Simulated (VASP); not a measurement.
# TlCrO2: single point with PBE

Crystal: TlCrO2.

```
Tl Cr O
1.0
     1.57515    0.90941    5.71839
    -1.57515    0.90941    5.71839
     0.00000   -1.81882    5.71839
Tl Cr O
1 1 2
Direct
  0.50000 0.50000 0.50000
  0.00000 0.00000 0.00000
  0.26670 0.26670 0.26670
  0.73330 0.73330 0.73330
```

```
Program                : VASP 6.6.1
Task                   : single point
Functional             : PBE
Potentials or basis    : VASP PAW PBE potentials, release 64 (Tl_d, Cr_pv, O)
Cutoff                 : 520 eV
k mesh                 : 10 × 10 × 10
Occupations            : fermi-dirac, width 0.05 eV
Spin                   : collinear spin, ferromagnetic start
Starting moments       : [0.0, 4.5, 0.0, 0.0] μB
Dipole correction      : no
Further INCAR settings : ALGO = Normal; EDIFF = 1e-06; NBANDS = 30
```

| Item | Value |
| --- | --- |
| Pressure | 10.6 GPa |
| Largest force | 3.512 eV/Å |
| Band gap on the k mesh | 0.23 eV |
| Net moment | 3.00 μB per cell |
| Site moments | Tl -0.04; Cr +2.96; O -0.04 μB |
| Valence electrons inside the program's atomic spheres | Tl 11.31; Cr 10.45; O 4.96 |

Forces on the atoms (eV/Å):
```
Tl   0.000  0.000  0.000
Cr   0.000  0.000  0.000
O    0.000  0.000  3.512
O    0.000  0.000 -3.512
```

Stress tensor (GPa, compression positive):
```
 6.46  0.00  0.00
 0.00  6.46  0.00
 0.00  0.00 19.02
```

Levels at points of the mesh, in eV from the valence-band top:
Spin up:
| k point | band 16 | band 17 | band 18 | band 19 | band 20 | band 21 | band 22 | band 23 | band 24 | band 25 |
| --- | --- | --- | --- | --- | --- | --- | --- | --- | --- | --- |
| (0.00, 0.00, 0.00) | -2.92 | -2.92 | -1.63 | -1.63 | -0.94 | 1.43 | 1.43 | 3.45 | 5.14 | 6.22 |
| (0.50, 0.00, 0.00) | -3.41 | -1.81 | -1.04 | -0.87 | 0.00 | 0.22 | 1.23 | 2.73 | 5.14 | 7.06 |
| (0.50, 0.50, 0.00) | -3.93 | -2.11 | -1.14 | -1.04 | -0.47 | 1.11 | 1.32 | 1.46 | 5.14 | 6.87 |
| (0.50, 0.50, 0.50) | -2.65 | -1.64 | -1.64 | -1.07 | -0.50 | 1.27 | 1.27 | 2.08 | 5.15 | 7.49 |
Spin down:
```csv
k point,band 15,band 16,band 17,band 18,band 19,band 20
"(0.00, 0.00, 0.00)",-2.98,-2.98,-2.86,1.60,1.60,1.96
"(0.50, 0.00, 0.00)",-3.93,-3.41,-0.02,0.83,1.42,2.32
"(0.50, 0.50, 0.00)",-3.93,-3.54,-1.03,1.18,1.18,2.36
"(0.50, 0.50, 0.50)",-2.71,-2.71,-0.54,1.56,1.56,1.61
```

Run time: 22 min on 1 thread of Intel(R) Xeon(R) Processor (Emerald Rapids) (shared host), peak memory 0.59 GiB.

Caveat: the stress differs along the axes, from 6 to 19 GPa; spin-orbit coupling is left out, which moves the levels of the heavy elements; a cell with one magnetic atom can't hold antiferromagnetic order, which such compounds often take; forces of over 1 eV/Å act on the atoms, so gaps and moduli don't describe the material at rest. A k mesh can miss the band edges.
